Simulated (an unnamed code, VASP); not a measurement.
## Zn3Rh: VASP beside the unnamed code

The input INCAR:

```
ALGO = Normal ; EDIFF = 1E-6
ENCUT = 620 ; GGA = CA
GGA_COMPAT = F ; ISIF = 2
ISMEAR = 0 ; LASPH = T
LCHARG = F ; LREAL = F
LWAVE = F ; NBANDS = 34
NELM = 120 ; PREC = Accurate
SIGMA = 0.1
```

KPOINTS

```
k-points
0
Gamma
  8 8 8
```

POSCAR

```
Zn3Rh
1.0
   -1.8336455200      1.8336455200      4.0204518800
    1.8336455200     -1.8336455200      4.0204518800
    1.8336455200      1.8336455200     -4.0204518800
Zn Rh
3 1
Direct
    0.7500000000      0.2500000000      0.5000000000
    0.2500000000      0.7500000000      0.5000000000
    0.5000000000      0.5000000000      0.0000000000
    0.0000000000      0.0000000000      0.0000000000
```

Input for the unnamed code:

```yaml
crystal:
  lattice:
    - [-1.83364552, 1.83364552, 4.02045188]
    - [1.83364552, -1.83364552, 4.02045188]
    - [1.83364552, 1.83364552, -4.02045188]
  atoms:
    - { symbol: Zn, position: [0.75, 0.25, 0.5] }
    - { symbol: Zn, position: [0.25, 0.75, 0.5] }
    - { symbol: Zn, position: [0.5, 0.5, 0.0] }
    - { symbol: Rh, position: [0.0, 0.0, 0.0] }
basis:
  ecutwfc: 420
kpoints:
  mp_grid: { grid: [8, 8, 8] }
hamiltonian:
  xc: lda
scf:
  occupations: { method: gaussian, width: 0.1 }
output:
  forces: true
  stress: true
  eigenvalues: true
```

Alike in both runs: task single point; functional LDA; k mesh 8 × 8 × 8; occupations gaussian, width 0.1 eV; no spin polarisation.

|  | VASP | unnamed code |
| --- | --- | --- |
| version | VASP 6.6.1 | unnamed code |
| potentials or method | VASP PAW LDA potentials, release 64 (Zn, Rh_sv_GW) | scalar-relativistic, plane waves, PAW |
| plane-wave cutoff (eV) | 620 | 420 |
| valence electrons in the cell | 53 | 53 |

|  | VASP | unnamed code | unnamed code less VASP |
| --- | --- | --- | --- |
| gap on the k mesh at the Fermi level (eV) | none | none | - |
| pressure (GPa) | -6.8 | -7.4 | -0.64 |
| traceless stress, the component that is largest in VASP (GPa) | 0.25 | 0.30 | +0.044 |

LDA's correlation is that of Perdew and Zunger in VASP and of Perdew and Wang (1992) in the unnamed code. A gap of «none» marks a metal or a gap that the smearing closes.

Cost of the runs:

|  | VASP | unnamed code |
| --- | --- | --- |
| wall time | not given | 5.4 s |
| run on | 1 core | 1 thread |
| processor | Intel Xeon Platinum 8488C (Sapphire Rapids) | Arm Neoverse V2 |
| launch command | `mpirun -np 1 vasp_std > vasp.out` | `dft run input.yaml --threads 1 --pin off --max-ram 3072MiB --backend cpu --events-out ev --progress --plain --runs-dir out` |

Each run was timed once on a shared host, so it is rough. A time includes anything else that the run computed. The unnamed code was a development build.
